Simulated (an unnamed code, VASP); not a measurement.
**Si in VASP and in the unnamed code**

File POSCAR:

```
Si
1.0
    0.0000000000      2.6850649043      2.6850649043
    2.6850649043      0.0000000000      2.6850649043
    2.6850649043      2.6850649043      0.0000000000
Si
2
Direct
    0.5000000000      0.5000000000      0.5000000000
    0.7500000000      0.7500000000      0.7500000000
```

Contents of INCAR.step1:

```
SYSTEM = Si
ALGO = Normal
EDIFF = 1E-5
ENCUT = 520
GGA = PE
ISIF = 2
ISMEAR = -1
LASPH = .TRUE.
LREAL = .FALSE.
LWAVE = .TRUE.
NBANDS = 11
NELM = 60
PREC = Accurate
SIGMA = 0.05
```

INCAR.step2

```
SYSTEM = Si
ALGO = Normal
EDIFF = 1E-6
ENCUT = 520
GGA = PE
HFSCREEN = 0.2079
ISIF = 2
ISMEAR = -1
ISTART = 1
LASPH = .TRUE.
LCHARG = .TRUE.
LELF = .TRUE.
LHFCALC = .TRUE.
LREAL = .FALSE.
LVHAR = .TRUE.
LWAVE = .FALSE.
NBANDS = 11
NELM = 60
PREC = Accurate
PRECFOCK = Normal
SIGMA = 0.05
```

KPOINTS

```
k-points
0
G
  6 6 6
  0 0 0
```

input

```
crystal:
  lattice:
    - [0.0, 2.6850649043, 2.6850649043]
    - [2.6850649043, 0.0, 2.6850649043]
    - [2.6850649043, 2.6850649043, 0.0]
  atoms:
    - { symbol: Si, position: [0.5, 0.5, 0.5] }
    - { symbol: Si, position: [0.75, 0.75, 0.75] }
hamiltonian:
  xc: hse06
  pseudopotentials: { kind: paw }
kpoints:
  mp_grid: { grid: [6, 6, 6] }
scf:
  occupations: { method: fermi_dirac, width: 0.05 }
output:
  forces: true
  stress: true
  eigenvalues: true
```

Alike in both runs: task single point; functional HSE06; k mesh 6 × 6 × 6; occupations fermi-dirac, width 0.05 eV; no spin polarisation.

|  | VASP | unnamed code |
| --- | --- | --- |
| version | VASP 6.6.1 | unnamed code |
| potentials or method | VASP PAW PBE potentials, release 64 (Si) | unnamed-code PAW |
| plane-wave cutoff (eV) | 520 | 420 |
| valence electrons in the cell | 8 | 8 |

VASP gave:

- gap on the k mesh at the Fermi level (eV): 1.22
- least direct gap on the mesh (eV): 3.34
- pressure (GPa): 3.8

Q: Estimate the unnamed code's values.

A: gap on the k mesh at the Fermi level (eV): 1.21; least direct gap on the mesh (eV): 3.33; pressure (GPa): 4.2.

How long it took:

|  | VASP | unnamed code |
| --- | --- | --- |
| wall time | not given | 9.3 s |
| run on | 1 core | 2 threads |
| processor | Intel Xeon Platinum 8259CL (Skylake/Cascade Lake) | AMD EPYC 7R13 (Zen 3) |
| GPUs | none | 1 NVIDIA H100 GPU |
| launch command | `mpirun -np 1 vasp_std > vasp.out` | not recorded |

Each run was timed once on a shared host, so it is rough. A time includes anything else that the run computed. The unnamed code was a development build. These times show the scale of the cost.
